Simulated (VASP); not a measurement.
# InB5 (P6/mmm) in VASP: a series of runs

The runs below take InB5 through single point, relaxation of cell and atoms, with PBE.

Program: VASP 6.6.1. These are calculated values, not measurements. Logs are shortened: lines on timing, memory, paths and dates and some standing lists are left out, and cuts for length are marked.

**1. The cell of the first run**

The structure is hexagonal, space group P6/mmm (No. 191). The conventional cell has a = 3.340 Å, b = 3.340 Å, c = 6.822 Å, α = 90.00°, β = 90.00°, γ = 120.00°. Within 3.0 Å of In (site symmetry 6/mmm) lie 2 B at 2.23 Å. Within 2.2 Å of B (site symmetry mmm) lie 8 B at 1.67 to 2.04 Å. B (site symmetry 6mm) has 7 B at 2.04 to 2.36 Å and 1 In at 2.23 Å within 2.7 Å.

The cell was generated, and may not be a known phase.

**2. Single point, PBE**

INCAR reads:

```
SYSTEM = InB5
PREC = Accurate
ENCUT = 500
EDIFF = 1E-6
ISMEAR = 0
SIGMA = 0.1
LREAL = .False.
LASPH = .True.
NELM = 120
ALGO = Normal
ISIF = 2
LWAVE = .False.
LCHARG = .False.
GGA = PE
NBANDS = 23
GGA_COMPAT = .False.
```

KPOINTS reads:

```
regular mesh
0
Gamma
  6 6 4
  0 0 0
```

POSCAR reads:

```
InB5
1.0
    3.3399598183     -0.0000000032      0.0000000000
   -1.6699799064      2.8924900519      0.0000000000
    0.0000000000      0.0000000000      6.8222814756
In B
1 5
Direct
    0.0000000000      0.0000000000      0.5000000000
    0.5000000000      0.0000000000      0.0000000000
    0.0000000000      0.5000000000      0.0000000000
    0.5000000000      0.5000000000      0.0000000000
    0.0000000000      0.0000000000      0.8273534425
    0.0000000000      0.0000000000      0.1726465575
```

Potentials or basis: VASP PAW PBE potentials, release 64 (In_d, B).

Run with:

```console
$ cat potpaw_PBE.64/In_d/POTCAR potpaw_PBE.64/B/POTCAR > POTCAR
$ mpirun -np 1 vasp_std > vasp.out
```

OUTCAR:

```text
SYSTEM = InB5
   PREC = Accurate
   ENCUT = 500
   EDIFF = 1E-6
   ISMEAR = 0
   LREAL = .False.
   LASPH = .True.
   NELM = 120
   ISIF = 2
   GGA = PE

 ion  position               nearest neighbor table
   1  0.000  0.000  0.500-   5 2.23   6 2.23
   2  0.500  0.000  0.000-   3 1.67   3 1.67   4 1.67   4 1.67   5 2.04   5 2.04   6 2.04   6 2.04

   3  0.000  0.500  0.000-   4 1.67   4 1.67   2 1.67   2 1.67   5 2.04   6 2.04   5 2.04   6 2.04

   4  0.500  0.500  0.000-   3 1.67   3 1.67   2 1.67   2 1.67   5 2.04   6 2.04   5 2.04   6 2.04

   5  0.000  0.000  0.827-   2 2.04   2 2.04   4 2.04   4 2.04   3 2.04   3 2.04   1 2.23
   6  0.000  0.000  0.173-   2 2.04   2 2.04   4 2.04   4 2.04   3 2.04   3 2.04   1 2.23

  LATTYP: Found a hexagonal cell.
 ALAT       =     3.3399598183
 C/A-ratio  =     2.0426238179

  Lattice vectors:

 A1 = (   3.3399598183,  -0.0000000032,   0.0000000000)
 A2 = (  -1.6699799064,   2.8924900519,   0.0000000000)
 A3 = (   0.0000000000,   0.0000000000,   6.8222814756)

Analysis of symmetry for initial positions (statically):
=====================================================================
 Subroutine PRICEL returns:
 Original cell was already a primitive cell.

 Routine SETGRP: Setting up the symmetry group for a
 hexagonal supercell.

 Subroutine GETGRP returns: Found 24 space group operations
 (whereof 24 operations were pure point group operations)
 out of a pool of 24 trial point group operations.

The static configuration has the point symmetry D_6h.

Analysis of symmetry for dynamics (positions and initial velocities):
=====================================================================
 Subroutine PRICEL returns:
 Original cell was already a primitive cell.

 Routine SETGRP: Setting up the symmetry group for a
 hexagonal supercell.

 Subroutine GETGRP returns: Found 24 space group operations
 (whereof 24 operations were pure point group operations)
 out of a pool of 24 trial point group operations.

The dynamic configuration has the point symmetry D_6h.

 Subroutine INISYM returns: Found 24 space group operations
 (whereof 24 operations are pure point group operations),
 and found     1 'primitive' translations

----------------------------------------------------------------------------------------

                                     Primitive cell

  volume of cell :      65.9087

  direct lattice vectors                    reciprocal lattice vectors
     3.339959818 -0.000000003  0.000000000     0.299404800  0.172861441  0.000000000
    -1.669979906  2.892490052  0.000000000     0.000000000  0.345722883  0.000000000
     0.000000000  0.000000000  6.822281476     0.000000000  0.000000000  0.146578531

  length of vectors
     3.339959818  3.339959818  6.822281476     0.345722883  0.345722883  0.146578531

  position of ions in fractional coordinates (direct lattice)
     0.000000000  0.000000000  0.500000000
     0.500000000  0.000000000  0.000000000
     1.000000000  0.500000000  0.000000000
     0.500000000  0.500000000  0.000000000
     0.000000000  0.000000000  0.827353442
     0.000000000  0.000000000  0.172646558

  ion indices of the primitive-cell ions
   primitive index   ion index
                 1           1
                 2           2
                 3           3
                 4           4
                 5           5
                 6           6

----------------------------------------------------------------------------------------

 KPOINTS: regular mesh

Automatic generation of k-mesh.
 Grid dimensions read from file:
 generate k-points for:    6    6    4

 Generating k-lattice:

  Cartesian coordinates                     Fractional coordinates (reciprocal lattice)
     0.049900800  0.028810240  0.000000000     0.166666667  0.000000000  0.000000000
     0.000000000  0.057620481  0.000000000     0.000000000  0.166666667  0.000000000
     0.000000000  0.000000000  0.036644633     0.000000000  0.000000000  0.250000000

  Length of vectors
     0.057620481  0.057620481  0.036644633

  Shift w.r.t. Gamma in fractional coordinates (k-lattice)
     0.000000000  0.000000000  0.000000000

 Subroutine IBZKPT returns following result:
 ===========================================

 Found     21 irreducible k-points:

 Following reciprocal coordinates:
            Coordinates               Weight
  0.000000  0.000000  0.000000      1.000000
  0.166667  0.000000  0.000000      6.000000
  0.333333  0.000000  0.000000      6.000000
  0.500000  0.000000  0.000000      3.000000
  0.166667  0.166667  0.000000      6.000000
  0.333333  0.166667  0.000000     12.000000
[... 13 lines left out ...]
  0.333333  0.166667  0.500000     12.000000
  0.333333  0.333333  0.500000      2.000000
   k-points           NKPTS =     21   k-points in BZ     NKDIM =     21   number of bands    NBANDS=     23
   number of dos      NEDOS =    301   number of ions     NIONS =      6
   total plane-waves  NPLWV =  28800
   dimension x,y,z NGX =    24 NGY =   24 NGZ =   50
   dimension x,y,z NGXF=    48 NGYF=   48 NGZF=  100
   ions per type =               1   5
   NGX,Y,Z   is equivalent  to a cutoff of  11.95, 11.95, 12.18 a.u.
   NGXF,Y,Z  is equivalent  to a cutoff of  23.89, 23.89, 24.37 a.u.
 SYSTEM =  InB5
   PREC   = accura    normal or accurate (medium, high low for compatibility)
   ISTART =      0    job   : 0-new  1-cont  2-samecut
   ICHARG =      2    charge: 1-file 2-atom 10-const
   ISPIN  =      1    spin polarized calculation?
   LNONCOLLINEAR =      F non collinear calculations
   LSORBIT =      F    spin-orbit coupling
   LASPH  =      T    aspherical Exc in radial PAW
   ENCUT  =  500.0 eV  36.75 Ry    6.06 a.u.   6.09  6.09 12.44*2*pi/ulx,y,z
   NELM   =    120;   NELMIN=  2; NELMDL= -5     # of ELM steps
   EDIFF  = 0.1E-05   stopping-criterion for ELM
   LREAL  =      F    real-space projection
   EDIFFG = 0.1E-04   stopping-criterion for IOM
   NSW    =      0    number of steps for IOM
   IBRION =     -1    ionic relax: 0-MD 1-quasi-New 2-CG
   NFREE  =      0    steps in history (QN), initial steepest desc. (CG)
   ISIF   =      2    stress and relaxation
   ISYM   =      2    0-nonsym 1-usesym 2-fastsym
   POTIM  = 0.5000    time-step for ionic-motion
   TEBEG  =    0.0;   TEEND  =   0.0 temperature during run
   PSTRESS=    0.0 pullay stress
   NELECT =      28.0000    total number of electrons
   NUPDOWN=      -1.0000    fix difference up-down
   EMIN   =  10.00;   EMAX   =-10.00  energy-range for DOS
   EFERMI =   0.00;   METHOD = LEGACY
   ISMEAR =     0;   SIGMA  =   0.10  broadening in eV -4-tet -1-fermi 0-gaus
   EFERMI_NEDOS =   21; number of points for ismear=-14 and -15
   IALGO  =     38    algorithm
   IMIX   =      4    mixing-type and parameters
     AMIX     =   0.40;   BMIX     =  1.00
     AMIX_MAG =   1.60;   BMIX_MAG =  1.00
  volume/ion in A,a.u.               =      10.98        74.13
  Fermi-wavevector in a.u.,A,eV,Ry     =   1.230684  2.325656 20.607158  1.514583
  Thomas-Fermi vector in A             =   2.365523
   LORBIT       =      0    0 simple, 1 ext, 2 COOP (PROOUT), +10 PAW based schemes
   GGA     = PE    functional components
   LHFCALC =     F    Hartree Fock is set to
   AEXX    =    0.0000 exact exchange contribution
   IVDW    =     0    specifies the selected vdW correction
   LEPSILON=     F    determine dielectric tensor
   LRPA    =     F    only Hartree local field effects (RPA)
 non-spin polarized calculation
 Gauss-broadening in eV      SIGMA  =   0.10
  energy-cutoff  :      500.00
  volume of cell :       65.91
 maximum number of plane-waves:      1692
   NGX = 13   NGY = 13   NGZ = 25

 number of electron      27.9999985 magnetization

 Free energy of the ion-electron system (eV)
  ---------------------------------------------------
  ext. energy  EPLUGINS =         0.00000000
  ---------------------------------------------------
  free energy    TOTEN  =       -30.92405888 eV

  energy without entropy =      -30.90933819  energy(sigma->0) =      -30.91669853

 E-fermi :   6.6938     XC(G=0): -10.7740

 val. band max:        6.6435974301   @ k =   0.1667   0.0000   0.2500
 cond. band min:       6.7055511411   @ k =   0.3333   0.0000   0.2500
 fundamental gap:      0.0619537110
 Fermi energy:         6.6937611741

 k-point     1 :       0.0000    0.0000    0.0000
  band No.  band energies     occupation
      1     -10.4117      2.00000
      2      -8.1259      2.00000
      3      -8.0049      2.00000
      4      -8.0049      2.00000
      5      -7.7246      2.00000
      6      -7.7246      2.00000
[... 15 lines left out ...]
     22      12.9569      0.00000
     23      13.8786      0.00000

 k-point     2 :       0.1667    0.0000    0.0000
  band No.  band energies     occupation
      1     -10.0508      2.00000
      2      -8.0951      2.00000
      3      -8.0111      2.00000
      4      -7.9361      2.00000
      5      -7.7716      2.00000
      6      -7.7343      2.00000
[... 15 lines left out ...]
     22      13.6514      0.00000
     23      14.9877      0.00000

 k-point     3 :       0.3333    0.0000    0.0000
  band No.  band energies     occupation
      1      -8.9876      2.00000
      2      -8.1154      2.00000
      3      -7.9364      2.00000
      4      -7.8602      2.00000
      5      -7.7949      2.00000
      6      -7.7537      2.00000
[... 15 lines left out ...]
     22      13.9384      0.00000
     23      14.3436      0.00000

 k-point     4 :       0.5000    0.0000    0.0000
  band No.  band energies     occupation
      1      -8.1616      2.00000
      2      -7.9979      2.00000
      3      -7.9022      2.00000
      4      -7.7633      2.00000
      5      -7.7225      2.00000
      6      -7.3285      2.00000
[... 15 lines left out ...]
     22      14.8111      0.00000
     23      15.4473      0.00000

 k-point     5 :       0.1667    0.1667    0.0000
  band No.  band energies     occupation
      1      -9.3361      2.00000
      2      -8.0367      2.00000
      3      -8.0267      2.00000
      4      -7.8372      2.00000
      5      -7.8302      2.00000
      6      -7.7574      2.00000
[... 15 lines left out ...]
     22      13.8852      0.00000
     23      14.4980      0.00000

 k-point     6 :       0.3333    0.1667    0.0000
  band No.  band energies     occupation
      1      -8.1480      2.00000
      2      -8.0231      2.00000
      3      -7.8793      2.00000
      4      -7.8062      2.00000
      5      -7.7868      2.00000
      6      -7.7113      2.00000
[... 15 lines left out ...]
     22      14.3825      0.00000
     23      15.0223      0.00000

 k-point     7 :       0.3333    0.3333    0.0000
  band No.  band energies     occupation
      1      -8.0102      2.00000
      2      -7.8940      2.00000
      3      -7.8940      2.00000
      4      -7.8460      2.00000
      5      -7.8460      2.00000
      6      -6.3713      2.00000
[... 275 lines left out ...]
     22      13.7392      0.00000
     23      14.4027      0.00000

 k-point    18 :       0.5000    0.0000    0.5000
  band No.  band energies     occupation
      1      -8.1516      2.00000
      2      -7.9383      2.00000
      3      -7.9262      2.00000
      4      -7.7640      2.00000
      5      -7.7224      2.00000
      6      -7.4169      2.00000
[... 15 lines left out ...]
     22      13.9431      0.00000
     23      15.0319      0.00000

 k-point    19 :       0.1667    0.1667    0.5000
  band No.  band energies     occupation
      1      -9.3081      2.00000
      2      -8.0807      2.00000
      3      -8.0266      2.00000
      4      -7.8437      2.00000
      5      -7.8203      2.00000
      6      -7.7584      2.00000
[... 15 lines left out ...]
     22      12.9187      0.00000
     23      14.2275      0.00000

 k-point    20 :       0.3333    0.1667    0.5000
  band No.  band energies     occupation
      1      -8.0753      2.00000
      2      -7.9916      2.00000
      3      -7.9590      2.00000
      4      -7.7978      2.00000
      5      -7.7822      2.00000
      6      -7.7586      2.00000
[... 15 lines left out ...]
     22      14.7897      0.00000
     23      15.5289      0.00000

 k-point    21 :       0.3333    0.3333    0.5000
  band No.  band energies     occupation
      1      -7.9886      2.00000
      2      -7.8935      2.00000
      3      -7.8935      2.00000
      4      -7.8537      2.00000
      5      -7.8537      2.00000
      6      -6.4121      2.00000
[... 15 lines left out ...]
     22      14.8862      0.00000
     23      14.8862      0.00000

------------------------ aborting loop because EDIFF is reached ----------------------------------------

  FORCE on cell =-STRESS in cart. coord.  units (eV):
  Direction    XX          YY          ZZ          XY          YZ          ZX
  --------------------------------------------------------------------------------------
  -------------------------------------------------------------------------------------
  Total       -0.0277727     -0.0277727     -0.0015194      0.0000000      0.0000000      0.0000000
  in kB       -0.6751279     -0.6751279     -0.0369346      0.0000000      0.0000000      0.0000000
  external PRESSURE =      -0.4623968 kB  Pullay stress =       0.0000000 kB

 VOLUME and BASIS-vectors are now :
 -----------------------------------------------------------------------------
  energy-cutoff  :      500.00
  volume of cell :       65.91
      direct lattice vectors                 reciprocal lattice vectors
     3.339959818 -0.000000003  0.000000000     0.299404800  0.172861441  0.000000000
    -1.669979906  2.892490052  0.000000000     0.000000000  0.345722883  0.000000000
     0.000000000  0.000000000  6.822281476     0.000000000  0.000000000  0.146578531

 POSITION                                       TOTAL-FORCE (eV/Angst)
 -----------------------------------------------------------------------------------
      0.00000      0.00000      3.41114        -0.000000      0.000000      0.000000
      1.66998     -0.00000      0.00000        -0.000000      0.000000      0.000000
     -0.83499      1.44625      0.00000        -0.000000      0.000000      0.000000
      0.83499      1.44625      0.00000        -0.000000      0.000000      0.000000
      0.00000      0.00000      5.64444         0.000000     -0.000000     -0.016079
      0.00000      0.00000      1.17784        -0.000000      0.000000      0.016079
 -----------------------------------------------------------------------------------
    total drift:                                0.000000     -0.000000     -0.000000

  FREE ENERGIE OF THE ION-ELECTRON SYSTEM (eV)
  ---------------------------------------------------
  free  energy   TOTEN  =       -30.9240588781 eV

  energy  without entropy=      -30.9093381870  energy(sigma->0) =      -30.91669853
```

It took 28 s on 1 thread of Intel Xeon (Emerald Rapids), shared host; peak memory 0.18 GiB.

What came out:

```yaml
Free_energy: -30.9241 eV
Pressure: 0.0 GPa
Largest_force: 0.016 eV/Å
Band_gap_on_the_k_mesh: zero (bands 14 and 15 overlap by 3.59 eV)
```

Forces on the atoms (eV/Å):
```
In   0.000  0.000  0.000
B    0.000  0.000  0.000
B    0.000  0.000  0.000
B    0.000  0.000  0.000
B    0.000  0.000 -0.016
B    0.000  0.000  0.016
```

Levels at points of the mesh, in eV from the Fermi level:
```tsv
k point	band 10	band 11	band 12	band 13	band 14	band 15	band 16	band 17	band 18	band 19
(0.00, 0.00, 0.00)	-6.06	-6.06	-2.56	-0.11	0.86	2.24	2.24	2.33	2.33	5.36
(0.50, 0.00, 0.00)	-6.52	-6.16	-5.22	-2.41	-0.28	-0.28	2.80	3.40	4.45	4.65
(0.00, 0.00, 0.50)	-6.05	-6.05	-5.21	0.10	1.99	1.99	2.33	2.33	3.17	5.36
(0.50, 0.00, 0.50)	-6.50	-6.39	-3.35	-2.77	-1.43	-0.49	1.10	3.48	5.06	6.24
```

Caveat: the k points lie up to 0.36 Å⁻¹ apart, too coarse for converged energies and pressures of a metal; spin-orbit coupling is left out, which moves the levels of the heavy elements.

**3. Relaxation of cell and atoms, PBE**

This run uses another cell than the first one, of 9.55 Å³/atom.

INCAR reads:

```
PREC = Accurate ; ENCUT = 500
EDIFF = 1E-7 ; ISMEAR = 0
SIGMA = 0.1 ; LREAL = False
LASPH = True ; NELM = 120
ALGO = Normal ; ISIF = 3
LWAVE = False ; LCHARG = False
GGA = PE ; IBRION = 2
NSW = 90 ; EDIFFG = -0.04
GGA_COMPAT = False ; NELMIN = 4
```

KPOINTS reads:

```
regular mesh
0
Gamma
  6 6 4
```

POSCAR reads:

```
InB5
1.0
    3.0386690900      0.0000000000      0.0000000000
   -1.5193345400      2.6315646200      0.0000000000
    0.0000000000      0.0000000000      7.1688667300
In B
1 5
Direct
    0.0000000000      0.0000000000      0.5000000000
    0.5000000000      0.0000000000      0.0000000000
    0.0000000000      0.5000000000      0.0000000000
    0.5000000000      0.5000000000      0.0000000000
    0.0000000000      0.0000000000      0.7848679600
    0.0000000000      0.0000000000      0.2151320400
```

Potentials or basis: VASP PAW PBE potentials, release 64 (In_d, B).

Run with:

```console
$ cat potpaw_PBE.64/In_d/POTCAR potpaw_PBE.64/B/POTCAR > POTCAR
$ mpirun -np 1 vasp_std > vasp.out
```

Run time: 2.4 min. Hardware: 1 thread of Intel Xeon 8481C, shared host; peak memory 0.19 GiB.

The run converged. Its results:

```
Free energy                           : -30.9206 eV
Relaxed volume                        : 10.96 Å³/atom
Relaxed cell                          : a = 3.339 Å, b = 3.339 Å, c = 6.814 Å, α = 90.00°, β = 90.00°, γ = 120.00°
Space group after relaxing (to 0.1 Å) : P6/mmm (No. 191)
Energy gained by relaxing             : 582.1 meV/atom
Ionic steps                           : 6
Pressure after relaxing               : 0.2 GPa
Largest force after relaxing          : 0.023 eV/Å
Band gap on the k mesh                : zero (bands 14 and 15 overlap by 3.62 eV)
```

Forces on the atoms (eV/Å):
```
In   0.000  0.000  0.000
B    0.000  0.000  0.000
B    0.000  0.000  0.000
B    0.000  0.000  0.000
B    0.000  0.000  0.023
B    0.000  0.000 -0.023
```

Stress tensor (GPa, compression positive):
```
0.14 0.00 0.00
0.00 0.14 0.00
0.00 0.00 0.45
```

The path:
```tsv
step	energy change (eV)	largest force (eV/Å)	pressure (GPa)	volume (Å³)
1	0.0000	5.3940	37.06	57.33
2	-2.7277	0.7842	-16.42	76.83
3	-3.1361	1.8724	-7.49	70.44
4	-3.4785	0.4630	-1.47	66.63
5	-3.4913	0.0996	0.83	65.53
6	-3.4928	0.0231	0.24	65.79
```

Final structure:
```yaml
crystal:
  lattice:
    - [3.33883, 0.00000, 0.00000]
    - [-1.66941, 2.89151, 0.00000]
    - [0.00000, 0.00000, 6.81428]
  atoms:
    - { symbol: In, position: [0.00000, 0.00000, 0.50000] }
    - { symbol: B, position: [0.50000, 0.00000, 0.00000] }
    - { symbol: B, position: [0.00000, 0.50000, 0.00000] }
    - { symbol: B, position: [0.50000, 0.50000, 0.00000] }
    - { symbol: B, position: [0.00000, 0.00000, 0.82701] }
    - { symbol: B, position: [0.00000, 0.00000, 0.17299] }
```

Levels at points of the mesh, in eV from the Fermi level:
```
           k point  band 10  band 11  band 12  band 13  band 14  band 15  band 16  band 17  band 18
(0.00, 0.00, 0.00)    -6.06    -6.06    -2.57    -0.10     0.89     2.24     2.24     2.34     2.34
(0.50, 0.00, 0.00)    -6.52    -6.16    -5.23    -2.42    -0.29    -0.28     2.81     3.43     4.64
(0.00, 0.00, 0.50)    -6.04    -6.04    -5.22     0.12     1.99     1.99     2.34     2.34     3.19
(0.50, 0.00, 0.50)    -6.50    -6.40    -3.36    -2.77    -1.43    -0.50     1.09     3.49     5.07
```

Caveat: the k points lie up to 0.36 Å⁻¹ apart in the final cell, too coarse for converged energies and pressures of a metal; spin-orbit coupling is left out, which moves the levels of the heavy elements.

The gap in the log of VASP goes by the Fermi energy; the results here count the filled bands.